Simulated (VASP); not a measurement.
**W4C: single point with PBE**

System: W4C, a slab with vacuum.

```
CELL_PARAMETERS angstrom
2.85472 0.00000 0.00000
0.00000 4.03719 0.00000
0.00000 0.00000 20.95703
ATOMIC_POSITIONS crystal
W 0.50000 0.50000 0.19087
W 0.00000 0.00000 0.25898
W 0.50000 0.50000 0.32624
W 0.00000 0.00000 0.37968
C 0.50000 0.00000 0.44983
```

```json
{
  "Program": "VASP 6.6.1",
  "Task": "single point",
  "Functional": "PBE",
  "Potentials or basis": "VASP PAW PBE potentials, release 64 (W_sv, C)",
  "Cutoff": "520 eV",
  "k mesh": "9 × 7 × 1",
  "Occupations": "gaussian, width 0.1 eV",
  "Spin": "collinear spin",
  "Starting moments": "[0.0, 0.0, 0.0, 0.0, 2.0] μB",
  "Dipole correction": "yes",
  "Further INCAR settings": "ALGO = Normal; EDIFF = 1e-06; NBANDS = 42"
}
```

The largest force is 4.934 eV/Å. The net moment is 0.20 μB per cell. The site moments are W +0.14, -0.01, -0.00, +0.00; C -0.00 μB and the valence electrons inside the program's atomic spheres are W 11.85, 12.06, 12.13, 12.35; C 2.21.

Forces on the atoms (eV/Å):
```
W    0.000  0.000  2.216
W    0.000  0.000 -4.026
W    0.000  0.000 -1.207
W    0.000  0.000  4.934
C    0.000  0.000 -1.918
```

Levels at points of the mesh, in eV from the Fermi level:
Spin up:
```csv
k point,band 28,band 29,band 30,band 31,band 32,band 33
"(0.00, 0.00, 0.00)",-0.81,-0.74,-0.52,0.26,0.40,1.10
```
Spin down:
| k point | band 26 | band 27 | band 28 | band 29 | band 30 | band 31 | band 32 | band 33 | band 34 | band 35 |
| --- | --- | --- | --- | --- | --- | --- | --- | --- | --- | --- |
| (0.00, 0.00, 0.00) | -1.31 | -1.04 | -0.81 | -0.73 | -0.49 | 0.39 | 0.43 | 1.14 | 1.29 | 1.42 |

It took 20 min on 1 thread of Intel Xeon 8481C (shared host), peak memory 0.59 GiB.

Caveat: spin-orbit coupling is left out, which moves the levels of the heavy elements.
